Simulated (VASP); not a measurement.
A run of VASP 6.6.1 is set up as follows.

The input INCAR:

```
ALGO     = Normal         # electronic algorithm
EDIFF    = 1E-7           # SCF threshold, eV
ENCUT    = 520            # plane-wave cutoff, eV
GGA      = PE             # functional
ISIF     = 2              # what is computed and relaxed
ISMEAR   = -1             # smearing method
LASPH    = True           # aspherical terms in the spheres
LCHARG   = False          # write CHGCAR
LREAL    = False          # projectors in reciprocal space
LWAVE    = False          # write WAVECAR
NBANDS   = 20             # bands
NELM     = 80             # most SCF steps
PREC     = Accurate       # precision mode
SIGMA    = 0.05           # smearing width, eV
```

KPOINTS

```
k-points
0
Gamma
  9 9 9
```

POSCAR

```
Tl
1.0
    0.0000000000      3.5898482202      3.5898482202
    3.5898482202      0.0000000000      3.5898482202
    3.5898482202      3.5898482202      0.0000000000
Tl
2
Direct
    0.0000000000      0.0000000000      0.0000000000
    0.2500000000      0.2500000000      0.2500000000
```

Potentials or basis: VASP PAW PBE potentials, release 64 (Tl_d).

Launch:

```bash
$ cat potpaw_PBE.64/Tl_d/POTCAR > POTCAR
$ mpirun -np 1 vasp_std > vasp.out
```

(1) Estimate the band gap on the k mesh.

(2) What does it give for the pressure?

Answers

(1) zero (bands 13 and 14 overlap by 2.59 eV).

(2) -0.3 GPa.

Caveat: spin-orbit coupling is left out, which moves the levels of the heavy elements.

Run time: the PBE single point behind this (2 atoms in its input) took 89 s on one MPI rank of Intel Xeon 8259CL. The host was shared with other jobs.
